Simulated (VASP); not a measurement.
NbP: single point with r2SCAN+D4

The system is NbP.

```
Nb P
1.0
    -1.67294    1.67294    5.75372
     1.67294   -1.67294    5.75372
     1.67294    1.67294   -5.75372
Nb P
2 2
Direct
  0.49978 0.49978 0.00000
  0.24978 0.74978 0.50000
  0.08285 0.08285 0.00000
  0.83285 0.33285 0.50000
```

* Program: VASP 6.6.1
* Task: single point
* Functional: r2SCAN
* Dispersion: D4
* Potentials or basis: VASP PAW PBE potentials, release 64 (Nb_sv, P)
* Cutoff: 550 eV
* k mesh: 10 × 10 × 10
* Occupations: gaussian, width 0.05 eV
* Spin: no spin polarisation

| Property | Result |
| --- | --- |
| Pressure | -3.3 GPa |
| Band gap on the k mesh | zero (bands 18 and 19 overlap by 0.12 eV) |
| Dispersion energy per atom | -0.148 eV |

Forces on the atoms (eV/Å):
```
Nb   0.000  0.000  0.002
Nb   0.000  0.000  0.002
P    0.000  0.000 -0.002
P    0.000  0.000 -0.002
```

Stress tensor (GPa, compression positive):
```
-3.28  0.00  0.00
 0.00 -3.28  0.00
 0.00  0.00 -3.20
```

Levels at points of the mesh, in eV from the Fermi level:
| k point | band 16 | band 17 | band 18 | band 19 | band 20 | band 21 |
| --- | --- | --- | --- | --- | --- | --- |
| (0.00, 0.00, 0.00) | -1.81 | -1.48 | -1.48 | 0.89 | 1.68 | 2.78 |
| (0.50, 0.00, 0.00) | -2.04 | -1.60 | -0.19 | 0.10 | 1.39 | 2.58 |
| (0.50, 0.50, 0.00) | -3.09 | -0.51 | -0.51 | 3.14 | 3.14 | 3.22 |
| (0.50, 0.50, 0.50) | -2.75 | -0.65 | -0.65 | 1.26 | 1.26 | 2.42 |

Run time: 45 min on 1 thread of Oxide Virtual Turin-like Processor, with other jobs on the host, peak memory 0.42 GiB.

Caveat: the cell stands under tension; the PAW data sets were made with another functional, which shifts forces and pressure a little.
